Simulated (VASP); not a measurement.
# WS2 in VASP: single point with r2SCAN

Aim: the single point of WS2 with r2SCAN.

Everything below comes from runs of VASP 6.6.1. Logs are shortened: lines on timing, memory, paths and dates and some standing lists are left out, and cuts for length are marked.

### 1 The cell of the first run

The cell holds a slab with vacuum, 3 atoms: a = 3.181 Å, b = 3.181 Å, c = 25.227 Å, α = 90.00°, β = 90.00°, γ = 120.00°.

### 2 Single point, r2SCAN

File POSCAR:

```
WS2
1.0
    3.1813695970      0.0000000000      0.0000000000
   -1.5906847985      2.7551468898      0.0000000000
    0.0000000000      0.0000000000     25.2270757083
S W
2 1
Direct
    0.6666666667      0.3333333333      0.5623028832
    0.6666666667      0.3333333333      0.6896557917
    0.3333333333      0.6666666667      0.6283287735
```

File INCAR.step1:

```
  PREC = Accurate
  ENCUT = 440
  ISMEAR = 0
  SIGMA = 0.04
  LREAL = F
  LASPH = T
  NELM = 120
  LDIPOL = T
  IDIPOL = 3
  DIPOL = 0.5 0.5 0.627
  NBANDS = 20
  GGA = PE
  ALGO = Normal
  EDIFF = 1E-5
  LWAVE = T
  LCHARG = F
  GGA_COMPAT = F
  NELMDL = -8
```

File INCAR.step2:

```
  PREC = Accurate
  ENCUT = 440
  EDIFF = 1E-6
  ISMEAR = 0
  SIGMA = 0.04
  LREAL = F
  LASPH = T
  NELM = 120
  ALGO = Normal
  ISIF = 2
  LWAVE = F
  LCHARG = F
  LDIPOL = T
  IDIPOL = 3
  DIPOL = 0.5 0.5 0.627
  METAGGA = R2SCAN
  LMIXTAU = T
  NBANDS = 20
  ISTART = 1
  GGA_COMPAT = F
```

File KPOINTS:

```
regular mesh
0
Gamma
  12 12 1
```

Potentials or basis: VASP PAW PBE potentials, release 64 (S, W_sv).

Run with:

```bash
> cat potpaw_PBE.64/S/POTCAR potpaw_PBE.64/W_sv/POTCAR > POTCAR
> cp INCAR.step1 INCAR
> mpirun -np 1 vasp_std > vasp.out
> cp INCAR.step2 INCAR
> mpirun -np 1 vasp_std > vasp.out
```

OUTCAR:

```text
PREC = Accurate
   ENCUT = 440
   EDIFF = 1E-6
   ISMEAR = 0
   LREAL = F
   LASPH = T
   NELM = 120
   ISIF = 2
   METAGGA = R2SCAN
   ISTART = 1

 ion  position               nearest neighbor table
   1  0.667  0.333  0.562-   3 2.48   3 2.48   3 2.48
   2  0.667  0.333  0.690-   3 2.40   3 2.40   3 2.40
   3  0.333  0.667  0.628-   2 2.40   2 2.40   2 2.40   1 2.48   1 2.48   1 2.48

  LATTYP: Found a hexagonal cell.
 ALAT       =     3.1813695970
 C/A-ratio  =     7.9296274573

  Lattice vectors:

 A1 = (   3.1813695970,   0.0000000000,   0.0000000000)
 A2 = (  -1.5906847985,   2.7551468898,   0.0000000000)
 A3 = (   0.0000000000,   0.0000000000,  25.2270757083)

Analysis of symmetry for initial positions (statically):
=====================================================================
 Subroutine PRICEL returns:
 Original cell was already a primitive cell.

 Routine SETGRP: Setting up the symmetry group for a
 hexagonal supercell.

 Subroutine GETGRP returns: Found  6 space group operations
 (whereof  6 operations were pure point group operations)
 out of a pool of 24 trial point group operations.

The static configuration has the point symmetry C_3v.

Analysis of symmetry for dynamics (positions and initial velocities):
=====================================================================
 Subroutine PRICEL returns:
 Original cell was already a primitive cell.

 Routine SETGRP: Setting up the symmetry group for a
 hexagonal supercell.

 Subroutine GETGRP returns: Found  6 space group operations
 (whereof  6 operations were pure point group operations)
 out of a pool of 24 trial point group operations.

The dynamic configuration has the point symmetry C_3v.

 Subroutine INISYM returns: Found  6 space group operations
 (whereof  6 operations are pure point group operations),
 and found     1 'primitive' translations

----------------------------------------------------------------------------------------

                                     Primitive cell

  volume of cell :     221.1189

  direct lattice vectors                    reciprocal lattice vectors
     3.181369597  0.000000000  0.000000000     0.314330030  0.181478527  0.000000000
    -1.590684799  2.755146890  0.000000000     0.000000000  0.362957055  0.000000000
     0.000000000  0.000000000 25.227075708     0.000000000  0.000000000  0.039639949

[... 81 lines left out ...]
   EDIFFG = 0.1E-04   stopping-criterion for IOM
   NSW    =      0    number of steps for IOM
   IBRION =     -1    ionic relax: 0-MD 1-quasi-New 2-CG
   NFREE  =      0    steps in history (QN), initial steepest desc. (CG)
   ISIF   =      2    stress and relaxation
   ISYM   =      2    0-nonsym 1-usesym 2-fastsym
   POTIM  = 0.5000    time-step for ionic-motion
   TEBEG  =    0.0;   TEEND  =   0.0 temperature during run
   PSTRESS=    0.0 pullay stress
   NELECT =      26.0000    total number of electrons
   NUPDOWN=      -1.0000    fix difference up-down
   EMIN   =  10.00;   EMAX   =-10.00  energy-range for DOS
   EFERMI =   0.00;   METHOD = LEGACY
   ISMEAR =     0;   SIGMA  =   0.04  broadening in eV -4-tet -1-fermi 0-gaus
   EFERMI_NEDOS =   21; number of points for ismear=-14 and -15
   IALGO  =     38    algorithm
   IMIX   =      4    mixing-type and parameters
     AMIX     =   0.40;   BMIX     =  1.00
     AMIX_MAG =   1.60;   BMIX_MAG =  1.00
  volume/ion in A,a.u.               =      73.71       497.39
  Fermi-wavevector in a.u.,A,eV,Ry     =   0.802030  1.515617  8.751979  0.643252
  Thomas-Fermi vector in A             =   1.909630
   LORBIT       =      0    0 simple, 1 ext, 2 COOP (PROOUT), +10 PAW based schemes
   METAGGA = R2SCAN    functional components
   LHFCALC =     F    Hartree Fock is set to
   AEXX    =    0.0000 exact exchange contribution
   IVDW    =     0    specifies the selected vdW correction
   LEPSILON=     F    determine dielectric tensor
   LRPA    =     F    only Hartree local field effects (RPA)
 non-spin polarized calculation
 Gauss-broadening in eV      SIGMA  =   0.04
  energy-cutoff  :      440.00
  volume of cell :      221.12
 maximum number of plane-waves:      4743
 NGX is ok and might be reduce to    24
   NGX = 11   NGY = 11   NGZ = 87

 number of electron      25.9999997 magnetization

 dipolmoment           0.000000      0.000000      0.001004 electrons x Angstroem

 Free energy of the ion-electron system (eV)
  ---------------------------------------------------
  ext. energy  EPLUGINS =         0.00000000
  ---------------------------------------------------
  free energy    TOTEN  =       -69.94443458 eV

  energy without entropy =      -69.94443458  energy(sigma->0) =      -69.94443458

 E-fermi :  -2.4212     XC(G=0):  -3.1166

 val. band max:       -2.8392714194   @ k =   0.3333   0.3333   0.0000
 cond. band min:      -0.8198861224   @ k =   0.1667   0.1667   0.0000
 fundamental gap:      2.0193852970
 Fermi energy:        -2.4211509547

 k-point     1 :       0.0000    0.0000    0.0000
  band No.  band energies     occupation
      1     -78.8635      2.00000
      2     -42.4307      2.00000
      3     -42.2666      2.00000
      4     -42.2666      2.00000
      5     -18.1550      2.00000
      6     -16.5841      2.00000
[... 426 lines left out ...]
     19       4.6164      0.00000
     20       7.1113      0.00000

------------------------ aborting loop because EDIFF is reached ----------------------------------------

 vacuum level on the upper side and lower side of the slab       (xc-potential included)        -0.016        -0.039

  FORCE on cell =-STRESS in cart. coord.  units (eV):
  Direction    XX          YY          ZZ          XY          YZ          ZX
  --------------------------------------------------------------------------------------
  -------------------------------------------------------------------------------------
  Total       -0.8035800     -0.8035800     -2.8535137     -0.0000000      0.0000000      0.0000000
  in kB       -5.8225589     -5.8225589    -20.6759154     -0.0000000      0.0000000      0.0000000
  external PRESSURE =     -10.7736778 kB  Pullay stress =       0.0000000 kB

 VOLUME and BASIS-vectors are now :
 -----------------------------------------------------------------------------
  energy-cutoff  :      440.00
  volume of cell :      221.12
      direct lattice vectors                 reciprocal lattice vectors
     3.181369597  0.000000000  0.000000000     0.314330030  0.181478527  0.000000000
    -1.590684799  2.755146890  0.000000000     0.000000000  0.362957055  0.000000000
     0.000000000  0.000000000 25.227075708     0.000000000  0.000000000  0.039639949

 POSITION                                       TOTAL-FORCE (eV/Angst)
 -----------------------------------------------------------------------------------
      1.59068      0.91838     14.18526         0.000000      0.000000      1.739473
      1.59068      0.91838     17.39800        -0.000000      0.000000      0.045079
     -0.00000      1.83676     15.85090        -0.000000      0.000000     -1.784552
 -----------------------------------------------------------------------------------
    total drift:                               -0.000000     -0.000001     -0.000226

  FREE ENERGIE OF THE ION-ELECTRON SYSTEM (eV)
  ---------------------------------------------------
  free  energy   TOTEN  =       -69.9444345780 eV

  energy  without entropy=      -69.9444345780  energy(sigma->0) =      -69.94443458

 vacuum level on the upper side and lower side of the slab         3.014         2.992
```

OUTCAR.step1:

```text
PREC = Accurate
   ENCUT = 440
   ISMEAR = 0
   LREAL = F
   LASPH = T
   NELM = 120
   GGA = PE
[... 661 lines left out ...]
      1.59068      0.91838     17.39800         0.000000      0.000000      0.319221
     -0.00000      1.83676     15.85090        -0.000000      0.000000     -1.747637
 -----------------------------------------------------------------------------------
    total drift:                               -0.000000      0.000000     -0.000037

  FREE ENERGIE OF THE ION-ELECTRON SYSTEM (eV)
  ---------------------------------------------------
  free  energy   TOTEN  =       -23.6005680279 eV

  energy  without entropy=      -23.6005680279  energy(sigma->0) =      -23.60056803

 vacuum level on the upper side and lower side of the slab         3.023         2.986
```

OSZICAR.step1:

```text
N       E                     dE             d eps       ncg     rms          rms(c)
DAV:   1     0.167483586198E+03    0.16748E+03   -0.12320E+04   912   0.887E+02
DAV:   2    -0.936061150185E+01   -0.17684E+03   -0.17235E+03  1016   0.219E+02
DAV:   3    -0.247919067556E+02   -0.15431E+02   -0.15356E+02  1056   0.643E+01
[... 15 lines left out ...]
DAV:  19    -0.236004573014E+02   -0.12490E-03   -0.18218E-05   812   0.167E-02    0.951E-03
DAV:  20    -0.236005054323E+02   -0.48131E-04   -0.18918E-06   732   0.728E-03    0.361E-03
DAV:  21    -0.236005360366E+02   -0.30604E-04   -0.91576E-07   736   0.390E-03    0.406E-03
DAV:  22    -0.236005594486E+02   -0.23412E-04   -0.78618E-07   736   0.310E-03    0.120E-03
DAV:  23    -0.236005680279E+02   -0.85793E-05   -0.13122E-07   588   0.140E-03
   1 F= -.23600568E+02 E0= -.23600568E+02  d E =-.152670E-38
```

Wall time 7.4 min (1 thread of Intel Xeon 8481C, shared host); peak memory 0.38 GiB.

What came out:

* Free energy: -69.9444 eV
* Largest force: 1.785 eV/Å
* Band gap on the k mesh: 2.02 eV (least direct gap 2.04 eV)

Forces in eV/Å, atoms in the order of the input:
```
S    0.000  0.000  1.739
S    0.000  0.000  0.045
W    0.000  0.000 -1.785
```

Levels at points of the mesh, in eV from the valence-band top:
| k point | band 10 | band 11 | band 12 | band 13 | band 14 | band 15 | band 16 | band 17 |
| --- | --- | --- | --- | --- | --- | --- | --- | --- |
| (0.00, 0.00, 0.00) | -2.37 | -1.50 | -1.50 | -0.13 | 2.88 | 2.88 | 3.27 | 3.27 |
| (0.50, 0.00, 0.00) | -3.44 | -2.37 | -1.25 | -0.98 | 3.04 | 3.39 | 4.26 | 4.78 |

Caveat: the PAW data sets were made with another functional, which shifts forces and pressure a little; spin-orbit coupling is left out, which moves the levels of the heavy elements.
